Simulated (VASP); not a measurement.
# P: single point with r2SCAN

P:

```
P
1.0
    -1.52206    1.52206    1.52206
     1.52206   -1.52206    1.52206
     1.52206    1.52206   -1.52206
P
1
Direct
  0.00000 0.00000 0.00000
```

This isn't the form of P at room conditions, which is orthorhombic.

```
Program             : VASP 6.6.1
Task                : single point
Functional          : r2SCAN
Potentials or basis : VASP PAW PBE potentials, release 64 (P)
Cutoff              : 550 eV
k mesh              : 21 × 21 × 21
Occupations         : fermi-dirac, width 0.02 eV
Spin                : no spin polarisation
```

- Pressure: 1.8 GPa
- Band gap on the k mesh: zero (an odd number of electrons rules out a gap without spin polarisation)

Levels at points of the mesh, in eV from the Fermi level:
```tsv
k point	band 1	band 2	band 3	band 4	band 5	band 6
(0.00, 0.00, 0.00)	-17.44	7.68	7.68	7.68	12.61	12.61
```

Run time: 76 s on 1 thread of Intel Xeon 8481C, with other jobs on the host, peak memory 0.14 GiB.

Caveat: the PAW data sets were made with another functional, which shifts forces and pressure a little; an odd number of electrons without spin polarisation forces a metal; a magnetic or distorted state may lie lower.
